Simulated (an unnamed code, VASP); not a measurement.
**TiAl3 in VASP and in the unnamed code**

```xyz
4
Lattice="3.9483 0.0000 0.0000 0.0000 3.9483 0.0000 0.0000 0.0000 3.9483" Properties=species:S:1:pos:R:3 pbc="T T T"
Ti    0.0000    0.0000    0.0000
Al    2.4742    1.9742    0.0000
Al    2.4742    0.0000    1.9742
Al    0.5000    1.9742    1.9742
```

Change from the starting cell: all Al atoms moved -0.500 Å, as atom 2 towards its neighbour atom 2 (Al) at 3.948 Å.

Alike in both runs: task single point; functional PBEsol; k mesh 12 × 12 × 12; occupations gaussian, width 0.15 eV; no spin polarisation.

```csv
,VASP,unnamed code
version,VASP 6.6.1,unnamed code
potentials or method,"VASP PAW PBE potentials, release 64 (Ti_sv, Al)","scalar-relativistic, plane waves, PAW"
plane-wave cutoff (eV),520,420
valence electrons in the cell,21,21
```

The unnamed code gave:

| Quantity | Value |
| --- | --- |
| gap on the k mesh at the Fermi level (eV) | none |
| pressure (GPa) | 8.0 |
| traceless stress, the component that is largest in VASP (GPa) | 1.18 |
| rms of the force components (eV/Å) | 1.670 |

Q: What did VASP give for the same quantities?

A: gap on the k mesh at the Fermi level (eV): none; pressure (GPa): 8.0; traceless stress, the component that is largest in VASP (GPa): 1.17; rms of the force components (eV/Å): 1.674.

VASP's potentials were made for PBE, not for PBEsol. Atom by atom the forces differ by 0.005 eV/Å (rms over components). A gap of «none» marks a metal or a gap that the smearing closes.

Run times:

|  | VASP | unnamed code |
| --- | --- | --- |
| wall time | not given | 7.3 s |
| run on | 1 core | 1 thread |
| processor | AMD EPYC 9R14 (Zen 4) | Intel Xeon 6975P-C (Granite Rapids) |
| launch command | `mpirun -np 1 vasp_std > vasp.out` | `dft run input.yaml --threads 1 --pin off --max-ram 2560MiB --backend cpu --events-out ev --progress --plain --runs-dir out` |

Each run was timed once on a host shared with other jobs, which can slow it. A run may also have computed things that aren't shown. The unnamed code was a development build.
